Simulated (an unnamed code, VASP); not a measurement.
## Ni in VASP and in the unnamed code

```xyz
1
Lattice="0.0000 1.7125 1.7125 1.7125 0.0000 1.7125 1.7125 1.7125 0.0000" Properties=species:S:1:pos:R:3 pbc="T T T"
Ni    0.0000    0.0000    0.0000
```

Alike in both runs: task single point; functional LDA; k mesh 16 × 16 × 16; occupations gaussian, width 0.1 eV; collinear spin.

|  | VASP | unnamed code |
| --- | --- | --- |
| version | VASP 6.6.1 | unnamed code |
| potentials or method | VASP PAW LDA potentials, release 64 (Ni), cutoff 520 eV | plane waves (420 eV) with PAW, scalar-relativistic |
| valence electrons in the cell | 10 | 18 |

```tsv
	VASP	unnamed code	unnamed code less VASP
pressure (GPa)	-0.6	-0.5	+0.11
net moment per atom (μB)	0.57	0.58	+0.006
size of the moment on the site where the two differ most (μB)	0.57	0.60	+0.032
```

LDA's correlation is that of Perdew and Zunger in VASP and of Perdew and Wang (1992) in the unnamed code. Site moments also hang on the region over which each program counts them. VASP's potentials hold 10 valence electrons a cell and the unnamed code's 18, so a difference there can come from the potentials and not from the codes.

How long it took:

|  | VASP | unnamed code |
| --- | --- | --- |
| wall time | not given | 2.4 s |
| run on | 1 core | 2 threads |
| processor | Intel Xeon Platinum 8488C (Sapphire Rapids) | Arm Neoverse V2 |
| launch command | `mpirun -np 1 vasp_std > vasp.out` | `dft run input.yaml --threads 2 --pin off --max-ram 5120MiB --backend cpu --events-out ev --progress --plain --runs-dir out` |

Each run was timed once on a shared host, so it is rough. A run may also have computed things that aren't shown. The unnamed code was a development build.
